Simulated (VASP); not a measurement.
# CdS (Fm-3m) in VASP: elastic constants with PBEsol

Aim: the elastic constants of CdS with PBEsol.

Everything below comes from runs of VASP 6.6.1. Logs are shortened: lines on timing, memory, paths and dates and some standing lists are left out, and cuts for length are marked.

### 1 The cell of the first run

Symmetry: Fm-3m, No. 225, cubic system. The conventional cell has a = 5.272 Å, b = 5.272 Å, c = 5.272 Å, α = 90.00°, β = 90.00°, γ = 90.00°. Within 3.5 Å of Cd (site symmetry m-3m) lie 6 S at 2.64 Å. Within 3.5 Å of S (site symmetry m-3m) lie 6 Cd at 2.64 Å.

### 2 Elastic constants, PBEsol

The input, INCAR:

```
SYSTEM = CdS
  PREC = Accurate
  ENCUT = 600
  EDIFF = 1E-8
  ISMEAR = -1
  SIGMA = 0.1
  LREAL = .False.
  LASPH = .True.
  NELM = 100
  ALGO = Normal
  ISIF = 3
  LWAVE = .False.
  LCHARG = .False.
  GGA = PS
  IBRION = 6
  NFREE = 2
  POTIM = 0.015
  NSW = 1
```

The input, KPOINTS:

```
regular mesh
0
Gamma
  16 16 16
  0 0 0
```

The input, POSCAR:

```
CdS
1.0
    0.0000000000      2.6359580041      2.6359580041
    2.6359580041      0.0000000000      2.6359580041
    2.6359580041      2.6359580041      0.0000000000
Cd S
1 1
Direct
    0.0000000000      0.0000000000      0.0000000000
    0.5000000000      0.5000000000      0.5000000000
```

Potentials or basis: VASP PAW PBE potentials, release 64 (Cd, S).

The run is started by

```
cat potpaw_PBE.64/Cd/POTCAR potpaw_PBE.64/S/POTCAR > POTCAR
mpirun -np 1 vasp_std > vasp.out
```

OUTCAR:

```text
SYSTEM = CdS
   PREC = Accurate
   ENCUT = 600
   EDIFF = 1E-8
   ISMEAR = -1
   LREAL = .False.
   LASPH = .True.
   NELM = 100
   ISIF = 3
   GGA = PS
   IBRION = 6
   NFREE = 2
   POTIM = 0.015
   NSW = 1

 ion  position               nearest neighbor table
   1  0.000  0.000  0.000-   2 2.64   2 2.64   2 2.64   2 2.64   2 2.64   2 2.64
   2  0.500  0.500  0.500-   1 2.64   1 2.64   1 2.64   1 2.64   1 2.64   1 2.64

  LATTYP: Found a face centered cubic cell.
 ALAT       =     5.2719160082

  Lattice vectors:

 A1 = (   0.0000000000,   2.6359580041,   2.6359580041)
 A2 = (   2.6359580041,   0.0000000000,   2.6359580041)
 A3 = (   2.6359580041,   2.6359580041,   0.0000000000)

Analysis of symmetry for initial positions (statically):
=====================================================================
 Subroutine PRICEL returns:
 Original cell was already a primitive cell.

 Routine SETGRP: Setting up the symmetry group for a
 face centered cubic supercell.

 Subroutine GETGRP returns: Found 48 space group operations
 (whereof 48 operations were pure point group operations)
 out of a pool of 48 trial point group operations.

The static configuration has the point symmetry O_h .

Analysis of symmetry for dynamics (positions and initial velocities):
=====================================================================
 Subroutine PRICEL returns:
 Original cell was already a primitive cell.

 Routine SETGRP: Setting up the symmetry group for a
 face centered cubic supercell.

 Subroutine GETGRP returns: Found 48 space group operations
 (whereof 48 operations were pure point group operations)
 out of a pool of 48 trial point group operations.

The dynamic configuration has the point symmetry O_h .

 Subroutine INISYM returns: Found 48 space group operations
 (whereof 48 operations are pure point group operations),
 and found     1 'primitive' translations

----------------------------------------------------------------------------------------

                                     Primitive cell

  volume of cell :      36.6307

  direct lattice vectors                    reciprocal lattice vectors
     0.000000000  2.635958004  2.635958004    -0.189684357  0.189684357  0.189684357
     2.635958004  0.000000000  2.635958004     0.189684357 -0.189684357  0.189684357
     2.635958004  2.635958004  0.000000000     0.189684357  0.189684357 -0.189684357

  length of vectors
     3.727807559  3.727807559  3.727807559     0.328542944  0.328542944  0.328542944

  position of ions in fractional coordinates (direct lattice)
     0.000000000  0.000000000  0.000000000
     0.500000000  0.500000000  0.500000000

  ion indices of the primitive-cell ions
   primitive index   ion index
                 1           1
                 2           2

----------------------------------------------------------------------------------------

 KPOINTS: regular mesh

Automatic generation of k-mesh.
 Grid dimensions read from file:
 generate k-points for:   16   16   16

 Generating k-lattice:

  Cartesian coordinates                     Fractional coordinates (reciprocal lattice)
    -0.011855272  0.011855272  0.011855272     0.062500000  0.000000000  0.000000000
     0.011855272 -0.011855272  0.011855272     0.000000000  0.062500000  0.000000000
     0.011855272  0.011855272 -0.011855272     0.000000000  0.000000000  0.062500000

  Length of vectors
[... 111 lines left out ...]
  -------------------------------------------------------------------------------------
  Total        1.7619805      1.7619805      1.7619805      0.0000000      0.0000000      0.0000000
  in kB       77.0666032     77.0666032     77.0666032      0.0000000      0.0000000      0.0000000
  external PRESSURE =      77.0666032 kB  Pullay stress =       0.0000000 kB
[... 89 lines left out ...]
  FREE ENERGIE OF THE ION-ELECTRON SYSTEM (eV)
  ---------------------------------------------------
  free  energy   TOTEN  =        -6.5506492818 eV

  energy  without entropy=       -6.5463675913  energy(sigma->0) =       -6.54850844

[... ionic steps 4 to 14 ...]

--------------------------------------- Ionic step       15  -------------------------------------------

 number of electron      18.0000001 magnetization

------------------------ aborting loop because EDIFF is reached ----------------------------------------
[... 67 lines left out ...]
--------------------------------------- Ionic step       17  -------------------------------------------

 number of electron      18.0000004 magnetization

 Free energy of the ion-electron system (eV)
  ---------------------------------------------------
  ext. energy  EPLUGINS =         0.00000000
  ---------------------------------------------------
  free energy    TOTEN  =        -6.58248229 eV

  energy without entropy =       -6.57823953  energy(sigma->0) =       -6.58036091

 E-fermi :   4.2682     XC(G=0): -11.1617

 val. band max:        4.0918312405   @ k =   0.0000   0.5000   0.5000
 cond. band min:       4.2908718976   @ k =   0.4375   0.4375   0.0000
 fundamental gap:      0.1990406571
 Fermi energy:         4.2682259375

 k-point     1 :       0.0000    0.0000    0.0000
  band No.  band energies     occupation
      1      -9.7005      2.00000
      2      -3.9160      2.00000
      3      -3.9152      2.00000
      4      -3.9118      2.00000
      5      -3.9118      2.00000
      6      -3.9115      2.00000
      7       2.9721      2.00000
      8       2.9721      2.00000
      9       2.9722      2.00000
     10       5.3129      0.00006
     11      13.1556      0.00000
     12      13.1556      0.00000
     13      13.1559      0.00000
[... 354 lines left out ...]
  band No.  band energies     occupation
      1      -9.5900      2.00000
      2      -3.9744      2.00000
      3      -3.9489      2.00000
      4      -3.9275      2.00000
      5      -3.8947      2.00000
      6      -3.8744      2.00000
      7       2.1834      2.00000
      8       2.8664      2.00000
      9       3.1559      1.99997
     10       6.1834      0.00000
     11      12.2560      0.00000
     12      12.8049      0.00000
     13      13.2511      0.00000

 [... further k-points ...]

------------------------ aborting loop because EDIFF is reached ----------------------------------------

  FORCE on cell =-STRESS in cart. coord.  units (eV):
  Direction    XX          YY          ZZ          XY          YZ          ZX
  --------------------------------------------------------------------------------------
  -------------------------------------------------------------------------------------
  Total        1.7693378      1.7611308      1.7611308     -0.0000000      0.0000000      0.0000000
  in kB       77.3884011     77.0294415     77.0294415     -0.0000000      0.0000000      0.0000000
  external PRESSURE =      77.1490947 kB  Pullay stress =       0.0000000 kB
[... 17 lines left out ...]
  FREE ENERGIE OF THE ION-ELECTRON SYSTEM (eV)
  ---------------------------------------------------
  free  energy   TOTEN  =        -6.5824822869 eV

  energy  without entropy=       -6.5782395330  energy(sigma->0) =       -6.58036091

 INTERNAL STRAIN TENSORS FROM STRAINED CELLS
 ============================================

 INTERNAL STRAIN TENSOR FOR ION    1 for displacements in x,y,z  (eV/Angst):
          X           Y           Z          XY          YZ          ZX
  --------------------------------------------------------------------------------
  x     0.00000     0.00000     0.00000     0.00000     0.00000    -0.00000
  y     0.00000    -0.00000    -0.00000    -0.00000    -0.00000    -0.00000
  z     0.00000    -0.00000     0.00000     0.00000    -0.00000     0.00000

 INTERNAL STRAIN TENSORS FROM DISPLACED ATOMS
 ============================================

 INTERNAL STRAIN TENSOR FOR ION    1 for displacements in x,y,z  (eV/Angst):
          X           Y           Z          XY          YZ          ZX
  --------------------------------------------------------------------------------
  x     0.00000     0.00000     0.00000     0.00000     0.00000     0.00000
  y     0.00000     0.00000     0.00000     0.00000     0.00000     0.00000
  z     0.00000     0.00000     0.00000     0.00000     0.00000     0.00000

 INTERNAL STRAIN TENSOR FOR ION    2 for displacements in x,y,z  (eV/Angst):
          X           Y           Z          XY          YZ          ZX
  --------------------------------------------------------------------------------
  x     0.00000     0.00000     0.00000     0.00000     0.00000     0.00000
  y     0.00000     0.00000     0.00000     0.00000     0.00000     0.00000
  z     0.00000     0.00000     0.00000     0.00000     0.00000     0.00000

 Eigenvectors and eigenvalues of the dynamical matrix
 ----------------------------------------------------

   1 f  =    5.691727 THz    35.762178 2PiTHz  189.855588 cm-1    23.539082 meV
             X         Y         Z           dx          dy          dz
      0.000000  0.000000  0.000000     0.000000    0.471885    0.000000
      2.635958  2.635958  2.635958     0.000000   -0.881660    0.000000
[... 21 lines left out ...]
   6 f/i=    0.004995 THz     0.031386 2PiTHz    0.166625 cm-1     0.020659 meV
             X         Y         Z           dx          dy          dz
      0.000000  0.000000  0.000000     0.000000    0.000000    0.881660
      2.635958  2.635958  2.635958     0.000000    0.000000    0.471885

--------------------------------------------------------------------------------------------------------

 ELASTIC MODULI CONTR FROM IONIC RELAXATION (kBar)
 Direction    XX          YY          ZZ          XY          YZ          ZX
 --------------------------------------------------------------------------------
 XX           0.0000      0.0000      0.0000      0.0000      0.0000      0.0000
 YY           0.0000      0.0000      0.0000      0.0000      0.0000      0.0000
 ZZ           0.0000      0.0000      0.0000      0.0000      0.0000      0.0000
 XY           0.0000      0.0000      0.0000      0.0000      0.0000      0.0000
 YZ           0.0000      0.0000      0.0000      0.0000      0.0000      0.0000
 ZX           0.0000      0.0000      0.0000      0.0000      0.0000      0.0000
 --------------------------------------------------------------------------------

 TOTAL ELASTIC MODULI (kBar)
 Direction    XX          YY          ZZ          XY          YZ          ZX
 --------------------------------------------------------------------------------
 XX        2052.2942    645.9575    645.9575     -0.0000     -0.0000      0.0000
 YY         645.9575   2052.2942    645.9575     -0.0000     -0.0000      0.0000
 ZZ         645.9575    645.9575   2052.2942      0.0000     -0.0000      0.0000
 XY          -0.0000     -0.0000      0.0000    339.8503     -0.0000      0.0000
 YZ          -0.0000     -0.0000     -0.0000     -0.0000    339.8503     -0.0000
 ZX           0.0000      0.0000      0.0000      0.0000     -0.0000    339.8503
 --------------------------------------------------------------------------------
```

Wall time 32 min (1 thread of Intel Xeon 6975P-C (Granite Rapids), shared host); peak memory 1.1 GiB.

What came out:

| Item | Value |
| --- | --- |
| Elastic constants C11, C12, C44 | 213, 72, 34 GPa |
| Voigt bulk modulus | 119 GPa |
| Highest phonon frequency at Γ, LO-TO splitting left out | 190 cm⁻¹ |

Phonon frequencies in cm⁻¹ (negative: imaginary):
```
              q point        frequencies
(0.000, 0.000, 0.000)  0 0 0 190 190 190
```

Elastic tensor in Voigt notation (GPa, in the Cartesian axes of the cell as first typed):
```
213  72  72   0   0   0
 72 213  72   0   0   0
 72  72 213   0   0   0
  0   0   0  34   0   0
  0   0   0   0  34   0
  0   0   0   0   0  34
```

Clamped-ion elastic tensor (GPa):
```
213  72  72   0   0   0
 72 213  72   0   0   0
 72  72 213   0   0   0
  0   0   0  34   0   0
  0   0   0   0  34   0
  0   0   0   0   0  34
```

Note on the elastic constants: the cell is under a pressure of 7.7 GPa, the mean of the first three numbers on the first "in kB" line of OUTCAR. With IBRION = 6, VASP's tables follow a convention in which the nine constants of the upper-left block (C11, C12, …, C33) lack the cell's pressure, while stability, moduli and sound speeds follow from the slopes of stress against strain, which include it. So 7.7 GPa was added to those nine, and the others, such as C44, are unchanged. That makes C11 213 GPa in place of 205, and the Voigt bulk modulus 119 GPa in place of 111. The table in the OUTCAR excerpt is as VASP printed it.

Caveat: the cell is under stress, which shifts elastic constants; the PAW data sets were made with another functional, which shifts forces and pressure a little.
